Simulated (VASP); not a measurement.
Here is a VASP 6.6.1 calculation.

File POSCAR:

```
InGaP2
1.0
    8.0494020000      0.0000000000      0.0000000000
    0.0000000000      8.0494020000      0.0000000000
    0.0000000000      0.0000000000      5.7416580000
Ga P In
4 8 4
Direct
   -0.0091721099      0.0070372930      0.0062926075
    0.0059701329      0.5025270200     -0.0028066806
    0.4993718788     -0.0010459162     -0.0007833974
    0.4987879845      0.4932093092     -0.0054341446
    0.0024232856      0.2560381504      0.2235497133
    0.2432721089     -0.0039390504      0.7841271633
    0.0032534094      0.7575622388      0.2389431763
    0.2520751231      0.4982903078      0.7603154002
    0.5005694833      0.2466585717      0.2286970070
    0.7491616147     -0.0066016084      0.7662063815
    0.4973687486      0.7470333821      0.2302366320
    0.7548675044      0.5033160227      0.7673692860
    0.2515452701      0.2483239128      0.4926014402
    0.2477967929      0.7540837195      0.5063741170
    0.7468701402      0.2507124132      0.4996110879
    0.7536031869      0.7527382779      0.4845091784
```

Contents of INCAR.step1:

```
SYSTEM = InGaP2
PREC     = Accurate       ! precision mode
ENCUT    = 520            ! plane-wave cutoff, eV
ISMEAR   = -1             ! smearing method
SIGMA    = 0.02           ! smearing width, eV
LREAL    = Auto         
LASPH    = .True.         ! aspherical terms in the spheres
NELM     = 60             ! most SCF steps
NBANDS   = 86             ! bands
GGA      = PE             ! functional
ALGO     = Normal         ! electronic algorithm
EDIFF    = 1E-4           ! SCF threshold, eV
LWAVE    = .True.         ! write WAVECAR
LCHARG   = .False.        ! write CHGCAR
```

Contents of INCAR.step2:

```
SYSTEM = InGaP2
PREC     = Accurate       ! precision mode
ENCUT    = 520            ! plane-wave cutoff, eV
EDIFF    = 1E-7           ! SCF threshold, eV
ISMEAR   = -1             ! smearing method
SIGMA    = 0.02           ! smearing width, eV
LREAL    = Auto         
LASPH    = .True.         ! aspherical terms in the spheres
NELM     = 60             ! most SCF steps
ALGO     = Normal         ! electronic algorithm
ISIF     = 2              ! what is computed and relaxed
LWAVE    = .False.        ! write WAVECAR
LCHARG   = .False.        ! write CHGCAR
METAGGA  = R2SCAN         ! meta-GGA
LMIXTAU  = .True.       
NBANDS   = 86             ! bands
ISTART   = 1
```

The input KPOINTS:

```
regular mesh
0
Gamma
  2 2 2
  0 0 0
```

Potentials or basis: VASP PAW PBE potentials, release 64 (Ga_d, P, In_d).

The run is started by

```console
$ cat potpaw_PBE.64/Ga_d/POTCAR potpaw_PBE.64/P/POTCAR potpaw_PBE.64/In_d/POTCAR > POTCAR
$ cp INCAR.step1 INCAR
$ mpirun -np 1 vasp_std > vasp.out
$ cp INCAR.step2 INCAR
$ mpirun -np 1 vasp_std > vasp.out
```

(1) Predict the pressure.

(2) Predict the band gap on the k mesh.

(3) Predict the largest force.

Results:

(1) -1.0 GPa.

(2) 1.21 eV.

(3) 0.975 eV/Å.

Caveat: the k points lie up to 0.55 Å⁻¹ apart; the atoms stand as in a frame of molecular dynamics; the PAW data sets were made with another functional, which shifts forces and pressure a little; spin-orbit coupling is left out, which moves the levels of the heavy elements.

Timing: a run of the r2SCAN single point behind this (16 atoms in its input) took 9.4 min of wall time on one MPI rank of Intel Xeon 6975P-C (Granite Rapids). The host was shared with other jobs.
